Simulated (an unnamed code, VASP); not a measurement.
**Cs: VASP beside the unnamed code**

```xyz
1
Lattice="0.0000 3.9483 3.9483 3.9483 0.0000 3.9483 3.9483 3.9483 0.0000" Properties=species:S:1:pos:R:3 pbc="T T T"
Cs    0.0000    0.0000    0.0000
```

Alike in both runs: task single point; functional PBEsol; k mesh 10 × 10 × 10; occupations gaussian, width 0.05 eV; no spin polarisation.

|  | VASP | unnamed code |
| --- | --- | --- |
| version | VASP 6.6.1 | unnamed code |
| potentials or method | VASP PAW PBE potentials, release 64 (Cs_sv) | scalar-relativistic, plane waves, PAW |
| plane-wave cutoff (eV) | 500 | 420 |
| valence electrons in the cell | 9 | 9 |

|  | VASP | unnamed code | unnamed code less VASP |
| --- | --- | --- | --- |
| gap on the k mesh at the Fermi level (eV) | none | none | - |
| pressure (GPa) | -0.2 | -0.2 | +0.01 |

VASP's potentials were made for PBE, not for PBEsol. A gap of «none» marks a metal or a gap that the smearing closes. With one functional, cell and mesh, what is left measures potentials, basis and numerics.

Spin-orbit coupling is off throughout.

Run times:

- unnamed code: 5.3 s of wall time on 1 thread of an Arm Neoverse N1, started by `dft run input.yaml --threads 1 --pin off --max-ram 2560MiB --backend cpu --events-out ev --progress --plain --runs-dir out`.

Each time is that of a single run on a host shared with other jobs, which can slow it. A run may also have computed things that aren't shown. The unnamed code was a development build.
